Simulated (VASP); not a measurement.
# Co (P6_3/mmc) in VASP: notebook

Runs on Co. Level: RPBE. Tasks: single point.

Everything below comes from runs of VASP 6.6.1. Logs are shortened: lines on timing, memory, paths and dates and some standing lists are left out, and cuts for length are marked.

### 1 The cell of the first run

The structure is hexagonal, space group P6_3/mmc (No. 194). The conventional cell has a = 2.484 Å, b = 2.484 Å, c = 8.061 Å, α = 90.00°, β = 90.00°, γ = 120.00°. Co (site symmetry -3m) has 12 Co at 2.47 to 2.48 Å within 3.3 Å. Within 3.3 Å of Co (site symmetry -6m2) lie 12 Co at 2.47 to 2.48 Å.

### 2 Single point, RPBE, collinear spin, ferromagnetic start (10.77 Å³/atom)

INCAR reads:

```
PREC     = Accurate       # precision mode
ENCUT    = 520            # plane-wave cutoff, eV
EDIFF    = 1E-6           # SCF threshold, eV
ISMEAR   = -1             # smearing method
SIGMA    = 0.05           # smearing width, eV
LREAL    = False          # projectors in reciprocal space
LASPH    = True           # aspherical terms in the spheres
NELM     = 150            # most SCF steps
ALGO     = Normal         # electronic algorithm
ISIF     = 2              # what is computed and relaxed
LWAVE    = False          # write WAVECAR
LCHARG   = True           # write CHGCAR
ISPIN    = 2              # spin polarisation
MAGMOM   = 1.748 1.748 1.764 1.764 # initial moments
LORBIT   = 11             # projections on sites
LMAXMIX  = 4              # l up to which the mixer works
GGA      = RP             # functional
LELF     = True           # ELF
LVHAR    = True         
NBANDS   = 30             # bands
```

KPOINTS reads:

```
regular mesh
0
Gamma
  16 16 5
```

POSCAR reads:

```
Co
1.0
    2.4844912023      0.0000000000      0.0000000000
   -1.2422456012      2.1516324967      0.0000000000
    0.0000000000      0.0000000000      8.0612367388
Co
4
Direct
    1.0000000000      1.0000000000      0.0000000000
    1.0000000000      1.0000000000      0.5000000000
    0.3333333333      0.6666666667      0.2500000000
    0.6666666667      0.3333333333      0.7500000000
```

Potentials or basis: VASP PAW PBE potentials, release 64 (Co).

Run with:

```
$ cat potpaw_PBE.64/Co/POTCAR > POTCAR
$ mpirun -np 1 vasp_std > vasp.out
```

OUTCAR:

```text
PREC = Accurate
   ENCUT = 520
   EDIFF = 1E-6
   ISMEAR = -1
   LREAL = False
   LASPH = True
   NELM = 150
   ISIF = 2
   ISPIN = 2
   LORBIT = 11
   GGA = RP

 ion  position               nearest neighbor table
   1  0.000  0.000  0.000-   3 2.47   4 2.47   4 2.47   3 2.47   4 2.47   3 2.47
   2  0.000  0.000  0.500-   3 2.47   4 2.47   4 2.47   3 2.47   4 2.47   3 2.47
   3  0.333  0.667  0.250-   1 2.47   2 2.47   1 2.47   2 2.47   1 2.47   2 2.47
   4  0.667  0.333  0.750-   1 2.47   2 2.47   1 2.47   2 2.47   1 2.47   2 2.47

  LATTYP: Found a hexagonal cell.
 ALAT       =     2.4844912023
 C/A-ratio  =     3.2446227748

  Lattice vectors:

 A1 = (   2.4844912023,   0.0000000000,   0.0000000000)
 A2 = (  -1.2422456012,   2.1516324967,   0.0000000000)
 A3 = (   0.0000000000,   0.0000000000,   8.0612367388)

Analysis of symmetry for initial positions (statically):
=====================================================================
 Subroutine PRICEL returns:
 Original cell was already a primitive cell.

 Routine SETGRP: Setting up the symmetry group for a
 hexagonal supercell.

 Subroutine GETGRP returns: Found 24 space group operations
 (whereof 12 operations were pure point group operations)
 out of a pool of 24 trial point group operations.

The static configuration has the point symmetry D_3d.
 The point group associated with its full space group is D_6h.

Analysis of symmetry for dynamics (positions and initial velocities):
=====================================================================
 Subroutine PRICEL returns:
 Original cell was already a primitive cell.

 Routine SETGRP: Setting up the symmetry group for a
 hexagonal supercell.

 Subroutine GETGRP returns: Found 24 space group operations
 (whereof 12 operations were pure point group operations)
 out of a pool of 24 trial point group operations.

The dynamic configuration has the point symmetry D_3d.
 The point group associated with its full space group is D_6h.

Analysis of structural, dynamic, and magnetic symmetry:
=====================================================================
 Subroutine PRICEL returns:
 Original cell was already a primitive cell.

 Routine SETGRP: Setting up the symmetry group for a
 hexagonal supercell.

 Subroutine GETGRP returns: Found 24 space group operations
 (whereof 12 operations were pure point group operations)
 out of a pool of 24 trial point group operations.

The overall configuration has the point symmetry D_3d.
 The point group associated with its full space group is D_6h.

 Subroutine INISYM returns: Found 24 space group operations
 (whereof 12 operations are pure point group operations),
 and found     1 'primitive' translations

----------------------------------------------------------------------------------------

                                     Primitive cell

  volume of cell :      43.0931

  direct lattice vectors                    reciprocal lattice vectors
     2.484491202  0.000000000  0.000000000     0.402496897  0.232381692  0.000000000
    -1.242245601  2.151632497  0.000000000     0.000000000  0.464763384  0.000000000
     0.000000000  0.000000000  8.061236739     0.000000000  0.000000000  0.124050444

  length of vectors
     2.484491202  2.484491202  8.061236739     0.464763384  0.464763384  0.124050444

  position of ions in fractional coordinates (direct lattice)
     0.000000000  0.000000000  0.000000000
     0.000000000  0.000000000  0.500000000
     0.333333333  0.666666667  0.250000000
     0.666666667  0.333333333  0.750000000

  ion indices of the primitive-cell ions
   primitive index   ion index
                 1           1
                 2           2
                 3           3
                 4           4

----------------------------------------------------------------------------------------

 KPOINTS: regular mesh

Automatic generation of k-mesh.
 Grid dimensions read from file:
 generate k-points for:   16   16    5

 Generating k-lattice:

  Cartesian coordinates                     Fractional coordinates (reciprocal lattice)
     0.025156056  0.014523856  0.000000000     0.062500000  0.000000000  0.000000000
     0.000000000  0.029047711  0.000000000     0.000000000  0.062500000  0.000000000
     0.000000000  0.000000000  0.024810089     0.000000000  0.000000000  0.200000000

  Length of vectors
     0.029047711  0.029047711  0.024810089

  Shift w.r.t. Gamma in fractional coordinates (k-lattice)
     0.000000000  0.000000000  0.000000000

 Subroutine IBZKPT returns following result:
 ===========================================

 Found     90 irreducible k-points:

 Following reciprocal coordinates:
            Coordinates               Weight
  0.000000  0.000000  0.000000      1.000000
  0.062500  0.000000  0.000000      6.000000
  0.125000  0.000000  0.000000      6.000000
  0.187500 -0.000000  0.000000      6.000000
  0.250000  0.000000  0.000000      6.000000
  0.312500 -0.000000  0.000000      6.000000
[... 16 lines left out ...]
  0.187500  0.187500  0.000000      6.000000
  0.250000  0.187500  0.000000     12.000000
 [... further k-points ...]
   k-points           NKPTS =     90   k-points in BZ     NKDIM =     90   number of bands    NBANDS=     30
   number of dos      NEDOS =    301   number of ions     NIONS =      4
   total plane-waves  NPLWV =  19440
   dimension x,y,z NGX =    18 NGY =   18 NGZ =   60
   dimension x,y,z NGXF=    36 NGYF=   36 NGZF=  120
   ions per type =               4
   NGX,Y,Z   is equivalent  to a cutoff of  12.04, 12.04, 12.37 a.u.
   NGXF,Y,Z  is equivalent  to a cutoff of  24.09, 24.09, 24.75 a.u.
 SYSTEM =  unknown system
   PREC   = accura    normal or accurate (medium, high low for compatibility)
   ISTART =      0    job   : 0-new  1-cont  2-samecut
   ICHARG =      2    charge: 1-file 2-atom 10-const
   ISPIN  =      2    spin polarized calculation?
   LNONCOLLINEAR =      F non collinear calculations
   LSORBIT =      F    spin-orbit coupling
   LASPH  =      T    aspherical Exc in radial PAW
   ENCUT  =  520.0 eV  38.22 Ry    6.18 a.u.   4.62  4.62 14.99*2*pi/ulx,y,z
   NELM   =    150;   NELMIN=  2; NELMDL= -5     # of ELM steps
   EDIFF  = 0.1E-05   stopping-criterion for ELM
   LREAL  =      F    real-space projection
   EDIFFG = 0.1E-04   stopping-criterion for IOM
   NSW    =      0    number of steps for IOM
   IBRION =     -1    ionic relax: 0-MD 1-quasi-New 2-CG
   NFREE  =      0    steps in history (QN), initial steepest desc. (CG)
   ISIF   =      2    stress and relaxation
   ISYM   =      2    0-nonsym 1-usesym 2-fastsym
   POTIM  = 0.5000    time-step for ionic-motion
   TEBEG  =    0.0;   TEEND  =   0.0 temperature during run
   PSTRESS=    0.0 pullay stress
   NELECT =      36.0000    total number of electrons
   NUPDOWN=      -1.0000    fix difference up-down
   EMIN   =  10.00;   EMAX   =-10.00  energy-range for DOS
   EFERMI =   0.00;   METHOD = LEGACY
   ISMEAR =    -1;   SIGMA  =   0.05  broadening in eV -4-tet -1-fermi 0-gaus
   EFERMI_NEDOS =   21; number of points for ismear=-14 and -15
   IALGO  =     38    algorithm
   IMIX   =      4    mixing-type and parameters
     AMIX     =   0.40;   BMIX     =  1.00
     AMIX_MAG =   1.60;   BMIX_MAG =  1.00
  volume/ion in A,a.u.               =      10.77        72.70
  Fermi-wavevector in a.u.,A,eV,Ry     =   1.541842  2.913659 32.344821  2.377277
  Thomas-Fermi vector in A             =   2.647731
   LORBIT       =     11    0 simple, 1 ext, 2 COOP (PROOUT), +10 PAW based schemes
   GGA     = RP    functional components
   LHFCALC =     F    Hartree Fock is set to
   AEXX    =    0.0000 exact exchange contribution
   IVDW    =     0    specifies the selected vdW correction
   LEPSILON=     F    determine dielectric tensor
   LRPA    =     F    only Hartree local field effects (RPA)
 spin polarized calculation
  energy-cutoff  :      520.00
  volume of cell :       43.09
 maximum number of plane-waves:      1175
   NGX =  9   NGY =  9   NGZ = 29

 number of electron      36.0000006 magnetization       6.4732560

 Free energy of the ion-electron system (eV)
  ---------------------------------------------------
  ext. energy  EPLUGINS =         0.00000000
  ---------------------------------------------------
  free energy    TOTEN  =       -26.02174477 eV

  energy without entropy =      -25.99014956  energy(sigma->0) =      -26.00594716

 E-fermi :  10.5689     XC(G=0): -13.3360

 val. band max:       10.5625048520   @ k =   0.1250   0.1250   0.4000
 cond. band min:      10.5712716972   @ k =   0.3125   0.1250   0.2000
 fundamental gap:      0.0087668452
 Fermi energy:        10.5688723552

 spin component 1

 k-point     1 :       0.0000    0.0000    0.0000
  band No.  band energies     occupation
      1       1.5717      1.00000
      2       3.8011      1.00000
      3       3.8231      1.00000
      4       5.3413      1.00000
      5       7.5249      1.00000
      6       7.5547      1.00000
[... 22 lines left out ...]
     29      32.9759      0.00000
     30      33.8757      0.00000

 k-point     2 :       0.0625    0.0000    0.0000
  band No.  band energies     occupation
      1       1.7100      1.00000
      2       3.9196      1.00000
      3       3.9414      1.00000
      4       5.4276      1.00000
      5       7.4211      1.00000
      6       7.4925      1.00000
[... 718 lines left out ...]
 k-point    24 :       0.2500    0.1875    0.0000
  band No.  band energies     occupation
      1       5.5288      1.00000
      2       5.8391      1.00000
      3       5.9215      1.00000
      4       6.3620      1.00000
      5       6.4430      1.00000
      6       6.7343      1.00000
[... 22 lines left out ...]
     29      22.4927      0.00000
     30      24.0226      0.00000

 [... further k-points ...]

 spin component 2

 k-point     1 :       0.0000    0.0000    0.0000
  band No.  band energies     occupation
      1       1.5201      1.00000
      2       3.8351      1.00000
      3       3.8376      1.00000
      4       6.2620      1.00000
      5       8.8756      1.00000
      6       8.9431      1.00000
[... 22 lines left out ...]
     29      32.5870      0.00000
     30      33.5297      0.00000

 k-point     2 :       0.0625    0.0000    0.0000
  band No.  band energies     occupation
      1       1.6588      1.00000
      2       3.9565      1.00000
      3       3.9590      1.00000
      4       6.3600      1.00000
      5       8.7947      1.00000
      6       8.9071      1.00000
[... 718 lines left out ...]
 k-point    24 :       0.2500    0.1875    0.0000
  band No.  band energies     occupation
      1       5.7697      1.00000
      2       6.7056      1.00000
      3       6.7063      1.00000
      4       7.6152      1.00000
      5       7.7023      1.00000
      6       7.9854      1.00000
[... 22 lines left out ...]
     29      22.9821      0.00000
     30      24.4456      0.00000

 [... further k-points ...]

------------------------ aborting loop because EDIFF is reached ----------------------------------------

  FORCE on cell =-STRESS in cart. coord.  units (eV):
  Direction    XX          YY          ZZ          XY          YZ          ZX
  --------------------------------------------------------------------------------------
  -------------------------------------------------------------------------------------
  Total        1.9804962      1.9804962      1.9879276     -0.0000000      0.0000000      0.0000000
  in kB       73.6338264     73.6338264     73.9101192     -0.0000000      0.0000000      0.0000000
  external PRESSURE =      73.7259240 kB  Pullay stress =       0.0000000 kB

 VOLUME and BASIS-vectors are now :
 -----------------------------------------------------------------------------
  energy-cutoff  :      520.00
  volume of cell :       43.09
      direct lattice vectors                 reciprocal lattice vectors
     2.484491202  0.000000000  0.000000000     0.402496897  0.232381692  0.000000000
    -1.242245601  2.151632497  0.000000000     0.000000000  0.464763384  0.000000000
     0.000000000  0.000000000  8.061236739     0.000000000  0.000000000  0.124050444

 POSITION                                       TOTAL-FORCE (eV/Angst)
 -----------------------------------------------------------------------------------
      0.00000      0.00000      0.00000         0.000000     -0.000000     -0.000000
      0.00000      0.00000      4.03062         0.000000     -0.000000     -0.000000
     -0.00000      1.43442      2.01531        -0.000000      0.000000     -0.000000
      1.24225      0.71721      6.04593         0.000000      0.000000      0.000000
 -----------------------------------------------------------------------------------
    total drift:                                0.000000     -0.000000      0.000000

  FREE ENERGIE OF THE ION-ELECTRON SYSTEM (eV)
  ---------------------------------------------------
  free  energy   TOTEN  =       -26.0217447721 eV

  energy  without entropy=      -25.9901495562  energy(sigma->0) =      -26.00594716

 total charge

# of ion       s       p       d       tot
------------------------------------------
    1        0.495   0.529   7.266   8.290
    2        0.495   0.529   7.266   8.290
    3        0.494   0.532   7.258   8.284
    4        0.494   0.532   7.258   8.284
--------------------------------------------------
tot          1.978   2.123  29.049  33.150

 magnetization (x)

# of ion       s       p       d       tot
------------------------------------------
    1       -0.016  -0.056   1.702   1.629
    2       -0.016  -0.056   1.702   1.629
    3       -0.015  -0.057   1.722   1.649
    4       -0.015  -0.057   1.722   1.649
--------------------------------------------------
tot         -0.062  -0.228   6.847   6.557
```

Run time: 2.7 min. Hardware: 1 thread of AMD EPYC 9R45 (Zen 5), shared host; peak memory 0.24 GiB.

Results:

* Free energy: -26.0217 eV
* Pressure: 7.4 GPa
* Net moment: 6.47 μB per cell
* Site moments: Co +1.63, +1.65 (each value once) μB
* Valence electrons inside the program's atomic spheres: Co 8.29, 8.28 (each value once)

Caveat: the cell stands under pressure; the PAW data sets were made with another functional, which shifts forces and pressure a little.

### 3 Single point, RPBE, collinear spin, ferromagnetic start (11.22 Å³/atom)

This run uses another cell than the first one, of 11.22 Å³/atom.

INCAR reads:

```
SYSTEM = Co
PREC = Accurate
ENCUT = 520
EDIFF = 1E-6
ISMEAR = -1
SIGMA = 0.05
LREAL = .False.
LASPH = .True.
NELM = 150
ALGO = Normal
ISIF = 2
LWAVE = .False.
LCHARG = .False.
ISPIN = 2
MAGMOM = 1.748 1.748 1.764 1.764
LORBIT = 11
LMAXMIX = 4
GGA = RP
NBANDS = 30
```

KPOINTS reads:

```
Automatic mesh
0
Gamma
  16 16 5
  0 0 0
```

POSCAR reads:

```
Co
1.0
    2.5185295581      0.0000000000      0.0000000000
   -1.2592647791      2.1811105775      0.0000000000
    0.0000000000      0.0000000000      8.1716783633
Co
4
Direct
    1.0000000000      1.0000000000      0.0000000000
    1.0000000000      1.0000000000      0.5000000000
    0.3333333333      0.6666666667      0.2500000000
    0.6666666667      0.3333333333      0.7500000000
```

Potentials or basis: VASP PAW PBE potentials, release 64 (Co).

Run with:

```
$ cat potpaw_PBE.64/Co/POTCAR > POTCAR
$ mpirun -np 1 vasp_std > vasp.out
```

Wall time 2.9 min (1 thread of AMD EPYC 9R45 (Zen 5), shared host); peak memory 0.26 GiB.

The run converged. Its results:

```
Free energy                                           : -26.0559 eV
Pressure                                              : -0.9 GPa
Net moment                                            : 6.63 μB per cell
Site moments                                          : Co +1.68, +1.70 (each value once) μB
Valence electrons inside the program's atomic spheres : Co 8.21
```

Stress tensor (GPa, compression positive):
```
-0.74  0.00  0.00
 0.00 -0.74  0.00
 0.00  0.00 -1.14
```

Levels at points of the mesh, in eV from the Fermi level:
Spin up:
```
           k point  band 19  band 20  band 21  band 22  band 23  band 24
(0.00, 0.00, 0.00)    -1.61    -1.30    -1.30    -0.92    -0.92    -0.15
(0.50, 0.00, 0.00)    -0.69    -0.67     0.24     1.34     2.27     2.90
```
Spin down:
| k point | band 10 | band 11 | band 12 | band 13 | band 14 | band 15 | band 16 | band 17 | band 18 | band 19 |
| --- | --- | --- | --- | --- | --- | --- | --- | --- | --- | --- |
| (0.00, 0.00, 0.00) | -1.05 | -1.01 | -0.77 | -0.77 | -0.74 | -0.74 | -0.28 | 0.08 | 0.08 | 0.39 |
| (0.50, 0.00, 0.00) | -1.08 | -0.72 | -0.09 | -0.04 | 0.44 | 1.12 | 1.17 | 1.17 | 1.17 | 1.23 |

Caveat: the PAW data sets were made with another functional, which shifts forces and pressure a little.
